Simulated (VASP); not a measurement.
Wanted: the native input for a VASP 6.6.1 run.

| Item | Value |
| --- | --- |
| Task | single point |
| Functional | PBEsol |
| Dispersion | D3(BJ) |
| Potentials or basis | VASP PAW PBE potentials, release 64 (Al) |
| Cutoff | 520 eV |
| k mesh | 18 × 18 × 4 |
| Occupations | gaussian, width 0.15 eV |
| Spin | no spin polarisation |
| Dipole correction | no |
| Further INCAR settings | ALGO = Fast; EDIFF = 1e-06; NBANDS = 18; ISYM = 0 |

The structure of Al lies in POSCAR:

```
Al
1.0
   -2.7899121276      0.0000000000      0.0000000000
   -1.3949560638     -2.4161347768      0.0000000000
   -0.6974780319     -1.2080673884     13.9412785744
Al
6
Direct
    0.6666666667      0.6249916667      0.0833500000
    0.6666666667      0.4583250000      0.4166833333
    0.6666666667      0.2916583333      0.7500166667
    0.3333333333     -0.1250083333      0.9166833333
    0.3333333333      0.2083250000      0.2500166667
    0.3333333333      0.0416583333      0.5833500000
```

This cell differs from its parent crystal: the part above a cut slid along it.

One way to write it, as run:

INCAR

```
  PREC = Accurate
  ENCUT = 520
  EDIFF = 1E-6
  ISMEAR = 0
  SIGMA = 0.15
  LREAL = False
  LASPH = True
  NELM = 80
  ALGO = Fast
  ISIF = 2
  LWAVE = False
  LCHARG = True
  GGA = PS
  IVDW = 12
  LELF = True
  LVHAR = True
  NBANDS = 18
  ISYM = 0
```

KPOINTS

```
regular mesh
0
Gamma
  18 18 4
```

Potentials or basis: VASP PAW PBE potentials, release 64 (Al).

The run is started by

```bash
$ cat potpaw_PBE.64/Al/POTCAR > POTCAR
$ mpirun -np 1 vasp_std > vasp.out
```

It gave:

| Item | Value |
| --- | --- |
| Pressure | 1.4 GPa |
| Largest force | 1.056 eV/Å |
| Band gap on the k mesh | zero (bands 9 and 10 overlap by 6.01 eV) |
| Dispersion energy per atom | -0.335 eV |

Caveat: the cell differs from its parent crystal (the part above a cut slid along it); the PAW data sets were made with another functional, which shifts forces and pressure a little.

Wall time 13 min on 1 thread of AMD EPYC 9R45 96-Core Processor (Zen 5) (shared host), peak memory 0.8 GiB.
